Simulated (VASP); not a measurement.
A run of VASP 6.6.1 is set up as follows.

File INCAR:

```
SYSTEM = Al8H
  PREC = Accurate
  ENCUT = 520
  EDIFF = 1E-6
  ISMEAR = 0
  SIGMA = 0.1
  LREAL = Auto
  LASPH = .True.
  NELM = 80
  ALGO = Normal
  ISIF = 2
  LWAVE = .False.
  LCHARG = .False.
  LDIPOL = .True.
  IDIPOL = 3
  DIPOL = 0.5 0.5 0.292
  GGA = PE
  NBANDS = 40
```

KPOINTS

```
Automatic mesh
0
Gamma
  5 4 1
  0 0 0
```

File POSCAR:

```
Al8H
1.0
    5.7135165837      0.0000000000      0.0000000000
    0.0000000000      8.0801326415      0.0000000000
    0.0000000000      0.0000000000     22.2432786975
Al H
16 2
Direct
    0.2500000000      0.2500000000      0.1798296040
    0.2500000000      0.7500000000      0.1798296040
    0.7500000000      0.2500000000      0.1798296040
    0.7500000000      0.7500000000      0.1798296040
    0.0000000000      0.0000000000      0.2440458181
    0.0000000000      0.5000000000      0.2440458181
    0.5000000000      0.0000000000      0.2440458181
    0.5000000000      0.5000000000      0.2440458181
    0.2500000000      0.2500000000      0.3102598702
    0.2500000000      0.7500000000      0.3102598702
    0.7500000000      0.2500000000      0.3102598702
    0.7500000000      0.7500000000      0.3102598702
    0.0000000000      0.0000000000      0.3705963860
    0.0000000000      0.5000000000      0.3705963860
    0.5000000000      0.0000000000      0.3705963860
    0.5000000000      0.5000000000      0.3705963860
    0.7500000000     -0.1639824566      0.4195999531
    0.7500000000      0.1639824566      0.4195999531
```

Potentials or basis: VASP PAW PBE potentials, release 64 (Al, H).

Run with:

```sh
$ cat potpaw_PBE.64/Al/POTCAR potpaw_PBE.64/H/POTCAR > POTCAR
$ mpirun -np 1 vasp_std > vasp.out
```

Question: Estimate the band gap on the k mesh.

Answer: Zero (bands 25 and 26 overlap by 0.43 eV).

Question: Predict the largest force.

Answer: 1.261 eV/Å.

Forces on the atoms (eV/Å):
```
Al   0.000 -0.046  0.309
Al   0.000  0.046  0.309
Al   0.000  0.011  0.183
Al   0.000 -0.011  0.183
Al   0.118  0.000 -0.195
Al  -0.019  0.000 -0.305
Al  -0.118  0.000 -0.195
Al   0.019  0.000 -0.305
Al   0.000  0.028  0.006
Al   0.000 -0.028  0.006
Al   0.000  0.117  0.075
Al   0.000 -0.117  0.075
Al  -0.349  0.000  0.950
Al  -0.086  0.000  0.012
Al   0.349  0.000  0.950
Al   0.086  0.000  0.012
H    0.000  0.719 -1.036
H    0.000 -0.719 -1.036
```

Cost: the PBE single point behind this (18 atoms in its input) took 15 min on one MPI rank of Intel Xeon Platinum 8375C (Ice Lake). The host was shared with other jobs.
